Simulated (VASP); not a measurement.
# RaSbPt (P-6m2) in VASP: a series of runs, part 3 of 3

VASP 6.6.1. The steps go on from the part before.

### 4 Relaxation of shape and atoms at fixed volume, PBE (33.42 Å³/atom)

This run uses another cell than the first one, of 33.42 Å³/atom.

INCAR

```
  PREC = Accurate
  ENCUT = 500
  EDIFF = 1E-7
  ISMEAR = 0
  SIGMA = 0.05
  LREAL = False
  LASPH = True
  NELM = 120
  ALGO = Normal
  ISIF = 4
  LWAVE = False
  LCHARG = False
  GGA = PE
  IBRION = 2
  NSW = 60
  EDIFFG = -0.04
  GGA_COMPAT = False
  NELMIN = 4
```

KPOINTS

```
regular mesh
0
Gamma
  4 4 4
```

POSCAR

```
RaSbPt
1.0
    4.6202727690      0.0000000000      0.0000000000
   -2.3101363845      4.0012735904      0.0000000000
    0.0000000000      0.0000000000      5.4238895263
Ra Pt Sb
1 1 1
Direct
    0.0000000000      0.0000000000      0.0000000000
    0.3333333333      0.6666666667      0.5000000000
    0.6666666667      0.3333333333      0.5000000000
```

Potentials or basis: VASP PAW PBE potentials, release 64 (Ra_sv, Pt, Sb).

The run is started by

```bash
> cat potpaw_PBE.64/Ra_sv/POTCAR potpaw_PBE.64/Pt/POTCAR potpaw_PBE.64/Sb/POTCAR > POTCAR
> mpirun -np 1 vasp_std > vasp.out
```

OUTCAR:

```text
PREC = Accurate
   ENCUT = 500
   EDIFF = 1E-7
   ISMEAR = 0
   LREAL = False
   LASPH = True
   NELM = 120
   ISIF = 4
   GGA = PE
   IBRION = 2
   NSW = 60
   EDIFFG = -0.04
   NELMIN = 4

 ion  position               nearest neighbor table
   1  0.000  0.000  0.000-
   2  0.333  0.667  0.500-   3 2.67   3 2.67   3 2.67
   3  0.667  0.333  0.500-   2 2.67   2 2.67   2 2.67

  LATTYP: Found a hexagonal cell.
 ALAT       =     4.6202727690
 C/A-ratio  =     1.1739327519

  Lattice vectors:

 A1 = (   4.6202727690,   0.0000000000,   0.0000000000)
 A2 = (  -2.3101363845,   4.0012735904,   0.0000000000)
 A3 = (   0.0000000000,   0.0000000000,   5.4238895263)

Analysis of symmetry for initial positions (statically):
=====================================================================
 Subroutine PRICEL returns:
 Original cell was already a primitive cell.

 Routine SETGRP: Setting up the symmetry group for a
 hexagonal supercell.

 Subroutine GETGRP returns: Found 12 space group operations
 (whereof 12 operations were pure point group operations)
 out of a pool of 24 trial point group operations.

The static configuration has the point symmetry D_3h.

Analysis of symmetry for dynamics (positions and initial velocities):
=====================================================================
 Subroutine PRICEL returns:
 Original cell was already a primitive cell.

 Routine SETGRP: Setting up the symmetry group for a
 hexagonal supercell.

 Subroutine GETGRP returns: Found 12 space group operations
 (whereof 12 operations were pure point group operations)
 out of a pool of 24 trial point group operations.

The dynamic configuration has the point symmetry D_3h.

 Subroutine INISYM returns: Found 12 space group operations
 (whereof 12 operations are pure point group operations),
 and found     1 'primitive' translations

[... 90 lines left out ...]
   ISYM   =      2    0-nonsym 1-usesym 2-fastsym
   POTIM  = 0.5000    time-step for ionic-motion
   TEBEG  =    0.0;   TEEND  =   0.0 temperature during run
   PSTRESS=    0.0 pullay stress
   NELECT =      25.0000    total number of electrons
   NUPDOWN=      -1.0000    fix difference up-down
   EMIN   =  10.00;   EMAX   =-10.00  energy-range for DOS
   EFERMI =   0.00;   METHOD = LEGACY
   ISMEAR =     0;   SIGMA  =   0.05  broadening in eV -4-tet -1-fermi 0-gaus
   EFERMI_NEDOS =   21; number of points for ismear=-14 and -15
   IALGO  =     38    algorithm
   IMIX   =      4    mixing-type and parameters
     AMIX     =   0.40;   BMIX     =  1.00
     AMIX_MAG =   1.60;   BMIX_MAG =  1.00
  volume/ion in A,a.u.               =      33.42       225.55
  Fermi-wavevector in a.u.,A,eV,Ry     =   1.030376  1.947129 14.444975  1.061676
  Thomas-Fermi vector in A             =   2.164471
   LORBIT       =      0    0 simple, 1 ext, 2 COOP (PROOUT), +10 PAW based schemes
   GGA     = PE    functional components
   LHFCALC =     F    Hartree Fock is set to
   AEXX    =    0.0000 exact exchange contribution
   IVDW    =     0    specifies the selected vdW correction
   LEPSILON=     F    determine dielectric tensor
   LRPA    =     F    only Hartree local field effects (RPA)
 conjugate gradient relaxation of ions
 non-spin polarized calculation
 Gauss-broadening in eV      SIGMA  =   0.05
  energy-cutoff  :      500.00
  volume of cell :      100.27
 maximum number of plane-waves:      2576
 NGX is ok and might be reduce to    36
   NGX = 17   NGY = 17   NGZ = 19

--------------------------------------- Ionic step        1  -------------------------------------------

 number of electron      24.9999996 magnetization

 Free energy of the ion-electron system (eV)
  ---------------------------------------------------
  ext. energy  EPLUGINS =         0.00000000
  ---------------------------------------------------
  free energy    TOTEN  =       -14.13305925 eV

  energy without entropy =      -14.13305925  energy(sigma->0) =      -14.13305925

------------------------ aborting loop because EDIFF is reached ----------------------------------------

  FORCE on cell =-STRESS in cart. coord.  units (eV):
  Direction    XX          YY          ZZ          XY          YZ          ZX
  --------------------------------------------------------------------------------------
  -------------------------------------------------------------------------------------
  Total       -0.7978752     -0.7978752     -1.7481930      0.0000000      0.0000000      0.0000000
  in kB      -12.7487860    -12.7487860    -27.9333647      0.0000000      0.0000000      0.0000000
  external PRESSURE =     -17.8103122 kB  Pullay stress =       0.0000000 kB
[... 61 lines left out ...]
--------------------------------------- Ionic step        3  -------------------------------------------

 number of electron      25.0000001 magnetization

 Free energy of the ion-electron system (eV)
  ---------------------------------------------------
  ext. energy  EPLUGINS =         0.00000000
  ---------------------------------------------------
  free energy    TOTEN  =       -14.13931723 eV

  energy without entropy =      -14.13931716  energy(sigma->0) =      -14.13931719

 E-fermi :   5.3669     XC(G=0):  -9.4476

 val. band max:        5.1987694014   @ k =   0.2500   0.2500   0.0000
 cond. band min:       5.5349558026   @ k =   0.2500  -0.0000   0.5000
 fundamental gap:      0.3361864012
 Fermi energy:         5.3668611516

 k-point     1 :       0.0000    0.0000    0.0000
  band No.  band energies     occupation
      1     -24.5171      2.00000
      2      -6.2918      2.00000
      3      -6.1432      2.00000
      4      -6.1432      2.00000
      5      -4.5866      2.00000
      6       1.3698      2.00000
[... 247 lines left out ...]
  FREE ENERGIE OF THE ION-ELECTRON SYSTEM (eV)
  ---------------------------------------------------
  free  energy   TOTEN  =       -14.1393172256 eV

  energy  without entropy=      -14.1393171603  energy(sigma->0) =      -14.13931719

 reached required accuracy - stopping structural energy minimisation
```

OSZICAR:

```text
N       E                     dE             d eps       ncg     rms          rms(c)
DAV:   1     0.175456485073E+03    0.17546E+03   -0.96073E+03   384   0.128E+03
DAV:   2    -0.230182541058E+01   -0.17776E+03   -0.17489E+03   592   0.262E+02
DAV:   3    -0.140952480620E+02   -0.11793E+02   -0.11694E+02   544   0.755E+01
[... 27 lines left out ...]
DAV:   3    -0.141393469311E+02    0.42762E-03   -0.76414E-04   464   0.197E-01    0.364E-02
DAV:   4    -0.141393160240E+02    0.30907E-04   -0.11975E-04   552   0.756E-02    0.329E-02
DAV:   5    -0.141393166675E+02   -0.64346E-06   -0.57667E-06   440   0.149E-02    0.312E-02
DAV:   6    -0.141393171856E+02   -0.51811E-06   -0.13304E-06   536   0.800E-03    0.790E-03
DAV:   7    -0.141393172256E+02   -0.39998E-07   -0.87438E-07   488   0.747E-03
   3 F= -.14139317E+02 E0= -.14139317E+02  d E =-.625798E-02
```

Wall time 2.1 min (1 thread of Intel Xeon 8259CL, shared host); peak memory 0.24 GiB.

Results:

* Free energy: -14.1393 eV
* Energy gained by relaxing: 2.1 meV/atom
* Ionic steps: 3
* Pressure after relaxing: -2.1 GPa
* Band gap on the k mesh: zero (an odd number of electrons rules out a gap without spin polarisation)

The path:
```csv
step,energy change (eV),largest force (eV/Å),pressure (GPa),volume (Å³)
1,0.0000,0.0000,-1.78,100.27
2,-0.0059,0.0000,-2.02,100.27
3,-0.0063,0.0000,-2.09,100.27
```

Final structure:
```yaml
crystal:
  lattice:
    - [4.65115, 0.00000, 0.00000]
    - [-2.32557, 4.02801, 0.00000]
    - [0.00000, 0.00000, 5.35212]
  atoms:
    - { symbol: Ra, position: [0.00000, 0.00000, 0.00000] }
    - { symbol: Pt, position: [0.33333, 0.66667, 0.50000] }
    - { symbol: Sb, position: [0.66667, 0.33333, 0.50000] }
```

Levels at points of the mesh, in eV from the Fermi level:
```
           k point  band 9  band 10  band 11  band 12  band 13  band 14  band 15  band 16
(0.00, 0.00, 0.00)   -2.26    -2.26    -1.08     0.79     1.19     1.19     1.19     4.51
(0.50, 0.00, 0.00)   -2.53    -2.37    -2.25    -0.49    -0.30     1.35     2.79     3.18
(0.00, 0.00, 0.50)   -2.29    -2.29    -1.97     1.59     1.83     1.83     2.47     3.26
(0.50, 0.00, 0.50)   -2.37    -2.22    -2.05    -1.04    -0.35     0.73     3.29     4.39
```

Caveat: the k points lie up to 0.39 Å⁻¹ apart in the final cell, too coarse for converged energies and pressures of a metal; spin-orbit coupling is left out, which moves the levels of the heavy elements.

### 5 Overview

```tsv
task	cell	gap on the mesh (eV)	pressure (GPa)
single point	a = 4.755, b = 4.755, c = 5.582 Å, angles 90.0, 90.0, 120.0°, 3 atoms	none	-5.2
relaxation of shape and atoms at fixed volume	relaxed from a = 4.589, b = 4.589, c = 5.253 Å, angles 90.0, 90.0, 120.0°, 3 atoms	none	0.2
relaxation of shape and atoms at fixed volume	relaxed from a = 4.620, b = 4.620, c = 5.424 Å, angles 90.0, 90.0, 120.0°, 3 atoms	none	-2.1
```

Alike in all rows: level PBE; potentials or basis VASP PAW PBE potentials, release 64 (Ra_sv, Pt, Sb); no spin polarisation; k mesh 4 × 4 × 4; cutoff (eV) 500; smearing gaussian 0.05 eV.

Caveats: all runs use coarse meshes; spin-orbit coupling is left out, which moves the levels of the heavy elements.

Absolute energies hang on the potentials; compare differences alone.

The gap in the log of VASP goes by the Fermi energy; the results here count the filled bands.